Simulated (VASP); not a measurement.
# GaN: single point with r2SCAN

Crystal: GaN.

```
Ga N
1.0
     0.00000    2.30984    2.25350
     2.30984    0.00000    2.25350
     2.30984    2.30984    0.00000
Ga N
1 1
Direct
  0.00000 0.00000 0.00000
  0.75000 0.75000 0.75000
```

This cell differs from its parent crystal: strain +0.025 along x and y, +0.000 along z.

| Quantity | Value |
| --- | --- |
| Program | VASP 6.6.1 |
| Task | single point |
| Functional | r2SCAN |
| Potentials or basis | VASP PAW PBE potentials, release 64 (Ga_d, N_h) |
| Cutoff | 1460 eV |
| k mesh | 10 × 10 × 10 |
| Occupations | gaussian, width 0.05 eV |
| Spin | no spin polarisation |
| Dipole correction | no |
| Further INCAR settings | ALGO = Normal; EDIFF = 1e-06; NBANDS = 16 |

The pressure is -8.7 GPa. The band gap on the k mesh is 1.72 eV.

Stress tensor (GPa, compression positive):
```
-9.78  0.00  0.00
 0.00 -9.78  0.00
 0.00  0.00 -6.67
```

Levels at points of the mesh, in eV from the valence-band top:
| k point | band 7 | band 8 | band 9 | band 10 | band 11 | band 12 |
| --- | --- | --- | --- | --- | --- | --- |
| (0.00, 0.00, 0.00) | -0.11 | -0.11 | 0.00 | 1.72 | 10.56 | 10.64 |
| (0.50, 0.00, 0.00) | -6.90 | -1.10 | -0.92 | 4.73 | 9.10 | 10.49 |
| (0.50, 0.50, 0.00) | -5.91 | -2.80 | -2.80 | 3.58 | 6.60 | 12.36 |
| (0.50, 0.00, 0.50) | -6.17 | -2.62 | -2.61 | 3.73 | 6.99 | 12.02 |

Wall time 7.7 min on 1 thread of Intel(R) Xeon(R) Platinum 8259CL CPU @ 2.50GHz (Skylake/Cascade Lake), on a shared host, peak memory 0.41 GiB.

Caveat: the cell differs from its parent crystal (strain +0.025 along x and y, +0.000 along z); the cell stands under tension; the PAW data sets were made with another functional, which shifts forces and pressure a little.
